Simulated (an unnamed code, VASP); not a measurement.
## C: VASP beside the unnamed code

```xyz
2
Lattice="1.2280 0.7090 3.3470 -1.2280 0.7090 3.3470 0.0000 -1.4180 3.3470" Properties=species:S:1:pos:R:3 pbc="T T T"
C     0.0310   -0.1173    1.7691
C    -0.0310    0.1173    8.2719
```

Alike in both runs: task relaxation of cell and atoms; functional PBE; k mesh 13 × 13 × 13; occupations fermi-dirac, width 0.05 eV; no spin polarisation.

|  | VASP | unnamed code |
| --- | --- | --- |
| version | VASP 6.6.1 | unnamed code |
| potentials or method | VASP PAW PBE potentials, release 64 (C) | unnamed-code PAW |
| plane-wave cutoff (eV) | 800 | 420 |
| valence electrons in the cell | 8 | 8 |

VASP gave:

```
gap on the k mesh at the Fermi level, each at its own relaxed structure (eV)  : 1.22
relaxed volume (Å³/atom)                                                      : 10.41
relaxed length of the cell vector where the two differ most in proportion (Å) : 4.161
```

Problem. Which values does the unnamed code return?

Solution. gap on the k mesh at the Fermi level, each at its own relaxed structure (eV): 1.38; relaxed volume (Å³/atom): 11.31; relaxed length of the cell vector where the two differ most in proportion (Å): 4.521.

One of these differences is far larger than is usual between the two programs; its cause wasn't traced.

Noted on VASP's run: the volume moved by over 15 %. Noted on the unnamed code's run: the volume moved by over 15 %; odd divisions of the mesh miss points on the zone boundary, where band edges often lie, so the gap on the mesh can be too wide; the plane-wave basis is chosen anew once the cell has moved, so the energies of steps on either side of that aren't comparable.

How long it took:

|  | VASP | unnamed code |
| --- | --- | --- |
| wall time | not given | 284 s |
| run on | 4 cores (one MPI rank each) | 2 threads |
| processor | Intel Xeon Platinum 8488C (Sapphire Rapids) | Intel Xeon at 2.7 GHz |
| launch command | `mpirun -np 4 vasp_std > vasp.out` | `dft run input.yaml --threads 2 --pin off --max-ram 5632MiB --backend cpu --events-out ev --progress --plain --runs-dir out` |

Each time is that of a single run on a host shared with other jobs, which can slow it. The unnamed code's time covers its whole relaxation, of 30 steps. The unnamed code was a development build.
